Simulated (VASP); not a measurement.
A run of VASP 6.6.1 is set up as follows.

INCAR

```
SYSTEM = B2C
PREC = Accurate ; ENCUT = 600
EDIFF = 1E-7 ; ISMEAR = 0
SIGMA = 0.2 ; LREAL = .FALSE.
LASPH = .TRUE. ; NELM = 120
ALGO = Normal ; ISIF = 3
LWAVE = .FALSE. ; LCHARG = .FALSE.
GGA = PE ; IBRION = 2
NSW = 36 ; EDIFFG = -0.08
GGA_COMPAT = .FALSE. ; NELMIN = 4
```

KPOINTS

```
Automatic mesh
0
G
  8 8 5
  0 0 0
```

POSCAR

```
B2C
1.0
    2.7215842400      0.0000000000      0.0000000000
   -1.3607921200      2.3569610900      0.0000000000
    0.0000000000      0.0000000000      4.3674533000
B C
2 1
Direct
    0.3333333300      0.6666666700      0.2521245200
    0.6666666700      0.3333333300      0.7478754800
    0.0000000000      0.0000000000      0.5000000000
```

Potentials or basis: VASP PAW PBE potentials, release 64 (B, C).

Command:

```sh
$ cat potpaw_PBE.64/B/POTCAR potpaw_PBE.64/C/POTCAR > POTCAR
$ mpirun -np 1 vasp_std > vasp.out
```

Task: Predict the relaxed volume.

Result: 6.26 Å³/atom.

Task: Estimate the relaxed cell.

Result: a = 2.577 Å, b = 2.577 Å, c = 3.264 Å, α = 90.00°, β = 90.00°, γ = 120.00°.

Task: What does it give for the band gap on the k mesh?

Result: Zero (bands 5 and 6 overlap by 3.53 eV).

Stress tensor (GPa, compression positive):
```
 0.07  0.00  0.00
 0.00  0.07  0.00
 0.00  0.00 -0.28
```

Caveat: the volume moved by over 15 % at a fixed basis, so the end points are rough.

The PBE cell relaxation behind this (3 atoms in its input) needed 52 s (wall time) on one MPI rank of Intel Xeon 8481C. The host was shared, so the time is rough.
